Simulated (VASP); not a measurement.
Set up this calculation in VASP 6.6.1, as the native input.

| Item | Value |
| --- | --- |
| Task | electric field gradients |
| Functional | PBEsol |
| Potentials or basis | VASP PAW PBE potentials, release 64 (Ir) |
| Cutoff | 520 eV |
| k mesh | 12 × 12 × 12 |
| Occupations | fermi-dirac, width 0.05 eV |
| Spin | no spin polarisation |
| Dipole correction | no |
| Further INCAR settings | ALGO = Normal; EDIFF = 1e-08; NBANDS = 46 |

The structure of Ir lies in POSCAR:

```
Ir
1.0
    0.0000000000      3.8312000000      3.8312000000
    3.8312000000      0.0000000000      3.8312000000
    3.8312000000      3.8312000000      0.0000000000
Ir
8
Direct
    0.0000000000      0.0000000000      0.0000000000
    0.0000000000      0.0000000000      0.5000000000
    0.0000000000      0.5000000000      0.0000000000
    0.0000000000      0.5000000000      0.5000000000
    0.5000000000      0.0000000000      0.0000000000
    0.5000000000      0.0000000000      0.5000000000
    0.5000000000      0.5000000000      0.0000000000
    0.5000000000      0.5000000000      0.5000000000
```

One way to write it, as run:

INCAR

```
SYSTEM = Ir
PREC = Accurate ; ENCUT = 520
EDIFF = 1E-8 ; ISMEAR = -1
SIGMA = 0.05 ; LREAL = .FALSE.
LASPH = .TRUE. ; NELM = 60
ALGO = Normal ; ISIF = 2
LWAVE = .FALSE. ; LCHARG = .FALSE.
GGA = PS ; LEFG = .TRUE.
NBANDS = 46
```

KPOINTS

```
regular mesh
0
G
  12 12 12
  0 0 0
```

Potentials or basis: VASP PAW PBE potentials, release 64 (Ir).

Launch:

```sh
$ cat potpaw_PBE.64/Ir/POTCAR > POTCAR
$ mpirun -np 1 vasp_std > vasp.out
```

Results of the run:

The pressure is 0.8 GPa and the band gap on the k mesh is zero (bands 36 and 37 overlap by 2.31 eV). The largest electric field gradient by atom is under 0.05 V/Å² on every atom.

Caveat: the PAW data sets were made with another functional, which shifts forces and pressure a little; spin-orbit coupling is left out, which moves the levels of the heavy elements.

Wall time 6.3 min on 1 thread of Intel Xeon 8481C, with other jobs on the host, peak memory 0.41 GiB.
